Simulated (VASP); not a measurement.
Set up this calculation in VASP 6.6.1, as the native input.

```yaml
Task: single point
Functional: PBE
Potentials_or_basis: VASP PAW PBE potentials, release 64 (Al, B, P)
Cutoff: 500 eV
k_mesh: 4 × 4 × 2
Occupations: gaussian, width 0.1 eV
Spin: no spin polarisation
Dipole_correction: no
Further_INCAR_settings: ALGO = Normal; EDIFF = 1e-06; NBANDS = 20
```

The structure of Al3BP2 lies in POSCAR:

```
Al3BP2
1.0
    4.5727352957      0.0000000000      0.0000000000
    0.0000000000      4.5727352957      0.0000000000
    0.0000000000      0.0000000000      7.7573623749
Al B P
3 1 2
Direct
    0.0000000000      0.0000000000      0.1765129436
    0.0000000000      0.0000000000      0.8234870564
    0.0000000000      0.0000000000      0.5000000000
    0.5000000000      0.5000000000      0.5000000000
    0.0000000000      0.5000000000      0.5000000000
    0.5000000000      0.0000000000      0.5000000000
```

The cell was generated, and may not be a known phase.

One way to write it, as run:

INCAR

```
SYSTEM = Al3BP2
ALGO = Normal ; EDIFF = 1E-6
ENCUT = 500 ; GGA = PE
GGA_COMPAT = .False. ; ISIF = 2
ISMEAR = 0 ; LASPH = .True.
LCHARG = .True. ; LELF = .True.
LREAL = .False. ; LVHAR = .True.
LWAVE = .False. ; NBANDS = 20
NELM = 120 ; PREC = Accurate
SIGMA = 0.1
```

KPOINTS

```
k-points
0
Gamma
  4 4 2
  0 0 0
```

Potentials or basis: VASP PAW PBE potentials, release 64 (Al, B, P).

The run is started by

```console
$ cat potpaw_PBE.64/Al/POTCAR potpaw_PBE.64/B/POTCAR potpaw_PBE.64/P/POTCAR > POTCAR
$ mpirun -np 1 vasp_std > vasp.out
```

Results of the run:

```json
{
  "Pressure": "0.0 GPa",
  "Largest force": "0.022 eV/Å",
  "Band gap on the k mesh": "zero (bands 11 and 12 overlap by 0.96 eV)"
}
```

Caveat: the k points lie up to 0.40 Å⁻¹ apart, too coarse for converged energies and pressures of a metal.

Run time: 32 s on 1 thread of Intel Xeon 8481C (shared host), peak memory 0.27 GiB.
